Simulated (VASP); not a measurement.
Wanted: the native input for a VASP 6.6.1 run.

```
Task                   : single point
Functional             : PBE
Potentials or basis    : VASP PAW PBE potentials, release 64 (Sb, O)
Cutoff                 : 600 eV
k mesh                 : 4 × 3 × 3
Occupations            : gaussian, width 0.2 eV
Spin                   : no spin polarisation
Dipole correction      : no
Further INCAR settings : ALGO = Normal; EDIFF = 1e-06; NBANDS = 25
```

The structure of Sb2O lies in POSCAR:

```
Sb2O
1.0
    4.4570055853      0.0000000000      0.0000000000
    0.0000000000      4.3333486962      0.0000000000
    0.0000000000      0.0000000000      8.0028797468
Sb O
4 2
Direct
    0.0000000000      0.5000000000      0.5031847831
    0.5000000000      0.0000000000      0.4968152169
    0.0000000000      0.5000000000     -0.0029380730
    0.5000000000      0.0000000000      1.0029380730
    0.0000000000      0.5000000000      0.7501593105
    0.5000000000      0.0000000000      0.2498406895
```

The cell was generated, and may not be a known phase.

One way to write it, as run:

INCAR

```
SYSTEM = Sb2O
PREC = Accurate
ENCUT = 600
EDIFF = 1E-6
ISMEAR = 0
SIGMA = 0.2
LREAL = .FALSE.
LASPH = .TRUE.
NELM = 120
ALGO = Normal
ISIF = 2
LWAVE = .FALSE.
LCHARG = .TRUE.
GGA = PE
LELF = .TRUE.
LVHAR = .TRUE.
NBANDS = 25
GGA_COMPAT = .FALSE.
```

KPOINTS

```
regular mesh
0
G
  4 3 3
  0 0 0
```

Potentials or basis: VASP PAW PBE potentials, release 64 (Sb, O).

Command:

```bash
$ cat potpaw_PBE.64/Sb/POTCAR potpaw_PBE.64/O/POTCAR > POTCAR
$ mpirun -np 1 vasp_std > vasp.out
```

It gave:

```yaml
Pressure: 0.2 GPa
Largest_force: 0.117 eV/Å
Band_gap_on_the_k_mesh: zero (bands 16 and 17 overlap by 0.70 eV)
```

Caveat: the k points lie up to 0.48 Å⁻¹ apart, too coarse for converged energies and pressures of a metal; spin-orbit coupling is left out, which moves the levels of the heavy elements.

It took 34 s on 1 thread of Intel Xeon 8481C (shared host), peak memory 0.27 GiB.
